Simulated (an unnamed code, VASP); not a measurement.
# MgSe: VASP beside the unnamed code

```
Mg Se
1.0
     4.21950    0.01055    0.01055
    -2.10061    3.64892    0.00386
     0.01696    0.01696    6.78470
Mg Se
2 2
Direct
  0.66593 0.33288 0.49764
  0.33283 0.66621 0.99764
  0.66862 0.33378 0.87736
  0.33262 0.66713 0.37736
```

Change from the starting cell: equal xy, yz and zx engineering shears of +0.5 %.

Alike in both runs: functional PBEsol; k mesh 6 × 6 × 4; no spin polarisation.

The unnamed code relaxed the structure, and its values are those at the end. VASP's run is a single point on that final structure, the one shown.

```csv
,VASP,unnamed code
version,VASP 6.6.1,unnamed code
potentials or method,"VASP PAW PBE potentials, release 64 (Mg, Se), cutoff 600 eV","all-electron LAPW, scalar-relativistic"
occupations,"gaussian, width 0.01 eV",fixed
```

```csv
,VASP,unnamed code,unnamed code less VASP
gap on the k mesh at the Fermi level (eV),2.52,2.52,-0.002
pressure (GPa),0.0,0.0,-0.02
```

VASP's potentials were made for PBE, not for PBEsol. The unnamed code ran all-electron here, and VASP with PAW potentials.

How long it took:

|  | VASP | unnamed code |
| --- | --- | --- |
| wall time | not given | 160 s |
| run on | 1 core | 2 threads |
| processor | Intel Xeon Platinum 8259CL (Skylake/Cascade Lake) | Intel Xeon Platinum 8488C (Sapphire Rapids) |
| launch command | `mpirun -np 1 vasp_std > vasp.out` | `dft run input.yaml --threads 2 --pin off --max-ram 6144MiB --backend cpu --events-out ev --progress --plain --runs-dir out` |

Each time is that of a single run on a host shared with other jobs, which can slow it. The unnamed code's time covers its whole relaxation, of 3 steps. The unnamed code was a development build.
